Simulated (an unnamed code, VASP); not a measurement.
Two plane-wave programs on MgSe

```
Mg Se
1.0
     3.97300    0.00000    0.00000
    -1.98650    3.44072    0.00000
     0.00000    0.00000   28.00000
Mg Se
1 1
Direct
  0.33333 0.66667 0.50255
  0.66667 0.33333 0.49745
```

Alike in both runs: task single point; functional PBE; dispersion D3(BJ); k mesh 6 × 6 × 1; occupations gaussian, width 0.02 eV; no spin polarisation.

```csv
,VASP,unnamed code
version,VASP 6.6.1,unnamed code
potentials or method,"VASP PAW PBE potentials, release 64 (Mg, Se)","scalar-relativistic, plane waves, PAW"
plane-wave cutoff (eV),520,420
valence electrons in the cell,8,26
```

The unnamed code gave:

```
gap on the k mesh at the Fermi level (eV) : 3.62
least direct gap on the mesh (eV)         : 3.85
rms of the force components (eV/Å)        : 0.102
```

Problem. Estimate VASP's values.

Solution. gap on the k mesh at the Fermi level (eV): 3.62; least direct gap on the mesh (eV): 3.85; rms of the force components (eV/Å): 0.103.

Atom by atom the forces differ by 0.001 eV/Å (rms over components). VASP's potentials hold 8 valence electrons a cell and the unnamed code's 26, so a difference there can come from the potentials and not from the codes.

Time and hardware:

- unnamed code: 4.1 s of wall time on 1 thread of an Arm Neoverse V1, started by `dft run input.yaml --threads 1 --pin off --max-ram 3072MiB --backend cpu --events-out ev --progress --plain --runs-dir out`.

Each run was timed once on a host shared with other jobs, which can slow it. A run may also have computed things that aren't shown. The unnamed code was a development build. These times show the scale of the cost.
